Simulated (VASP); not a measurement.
A run of VASP 6.6.1 is set up as follows.

File INCAR:

```
SYSTEM = SnO
PREC = Accurate
ENCUT = 520
EDIFF = 1E-7
ISMEAR = 0
SIGMA = 0.02
LREAL = .FALSE.
LASPH = .TRUE.
NELM = 80
ALGO = Normal
ISIF = 2
LWAVE = .FALSE.
LCHARG = .FALSE.
GGA = PE
NBANDS = 28
```

Contents of KPOINTS:

```
regular mesh
0
G
  10 10 8
  0 0 0
```

POSCAR

```
SnO
1.0
    3.8680492609      0.0000000000      0.0000000000
    0.0000000000      3.8680492609      0.0000000000
    0.0000000000      0.0000000000      5.0730385925
Sn O
2 2
Direct
    0.5000000000      0.0000000000      0.2284882592
    0.0000000000      0.5000000000      0.7715117408
    0.0000000000      0.0000000000      0.0000000000
    0.5000000000      0.5000000000      0.0000000000
```

Potentials or basis: VASP PAW PBE potentials, release 64 (Sn_d, O).

Command:

```sh
$ cat potpaw_PBE.64/Sn_d/POTCAR potpaw_PBE.64/O/POTCAR > POTCAR
$ mpirun -np 1 vasp_std > vasp.out
```

(1) Estimate the largest force.

(2) Predict the band gap on the k mesh.

(3) Predict the pressure.

Results:

(1) 0.079 eV/Å.

(2) 0.51 eV (least direct gap 1.91 eV).

(3) 0.2 GPa.

Caveat: semilocal functionals underestimate gaps, and a narrow one can read as zero; spin-orbit coupling is left out, which moves the levels of the heavy elements.

A run of the PBE single point behind this (4 atoms in its input) took 4.1 min of wall time on one MPI rank of Intel Xeon Platinum 8259CL (Skylake/Cascade Lake). The host was shared with other jobs, which can slow a run.
